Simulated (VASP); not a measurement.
A run of VASP 6.6.1 is set up as follows.

The input INCAR:

```
SYSTEM = CaScB2
ALGO = Normal
EDIFF = 1E-7
ENCUT = 520
GGA = PE
ISIF = 2
ISMEAR = 0
LASPH = .TRUE.
LCHARG = .FALSE.
LREAL = .FALSE.
LWAVE = .FALSE.
NBANDS = 22
NELM = 100
PREC = Accurate
SIGMA = 0.1
```

KPOINTS

```
k-points
0
G
  4 4 6
  0 0 0
```

File POSCAR:

```
CaScB2
1.0
    4.3623903364      0.0000000000      0.0000000000
    0.0000000000      4.3623903364      0.0000000000
    0.0000000000      0.0000000000      3.1376549444
Ca Sc B
1 1 2
Direct
    0.5000000000      0.5000000000      0.5000000000
    0.0000000000      0.0000000000      0.5000000000
    0.0000000000      0.5000000000      0.0000000000
    0.5000000000      0.0000000000      0.0000000000
```

Potentials or basis: VASP PAW PBE potentials, release 64 (Ca_sv, Sc_sv, B).

Command:

```bash
$ cat potpaw_PBE.64/Ca_sv/POTCAR potpaw_PBE.64/Sc_sv/POTCAR potpaw_PBE.64/B/POTCAR > POTCAR
$ mpirun -np 1 vasp_std > vasp.out
```

Task: What does it give for the pressure?

Result: 0.2 GPa.

Task: What does it give for the band gap on the k mesh?

Result: Zero (an odd number of electrons rules out a gap without spin polarisation).

Stress tensor (GPa, compression positive):
```
0.12 0.00 0.00
0.00 0.12 0.00
0.00 0.00 0.24
```

Caveat: the k points lie up to 0.36 Å⁻¹ apart, too coarse for converged energies and pressures of a metal; an odd number of electrons without spin polarisation forces a metal; a magnetic or distorted state may lie lower.

The PBE single point behind this (4 atoms in its input) needed 22 s (wall time) on one MPI rank of AMD EPYC 7R13 (Zen 3). The host was shared, so the time is rough.
